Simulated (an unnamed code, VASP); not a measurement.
## Two plane-wave programs on CsCl

```xyz
2
Lattice="0.0000 3.2292 3.6504 3.2292 0.0000 3.6504 3.2292 3.2292 0.0000" Properties=species:S:1:pos:R:3 pbc="T T T"
Cs    0.0000    0.0000    0.0000
Cl    3.2292    3.2292    3.6504
```

Change from the starting cell: strain -0.080 along x and y, +0.040 along z, atoms carried along.

Alike in both runs: task single point; functional PBEsol; k mesh 6 × 6 × 6; occupations gaussian, width 0.05 eV; no spin polarisation.

```csv
,VASP,unnamed code
version,VASP 6.6.1,unnamed code
potentials or method,"VASP PAW PBE potentials, release 64 (Cs_sv, Cl), cutoff 500 eV","scalar-relativistic, plane waves, PAW"
valence electrons in the cell,16,16
```

|  | VASP | unnamed code | unnamed code less VASP |
| --- | --- | --- | --- |
| gap on the k mesh at the Fermi level (eV) | 4.70 | 4.71 | +0.011 |
| least direct gap on the mesh (eV) | 4.91 | 4.93 | +0.023 |
| pressure (GPa) | 2.3 | 2.2 | -0.05 |
| traceless stress, the component that is largest in VASP (GPa) | -3.09 | -3.01 | +0.079 |

VASP's potentials were made for PBE, not for PBEsol. The functional is the same, so the differences come from potentials, cutoffs and numerics.

Spin-orbit coupling is off throughout.
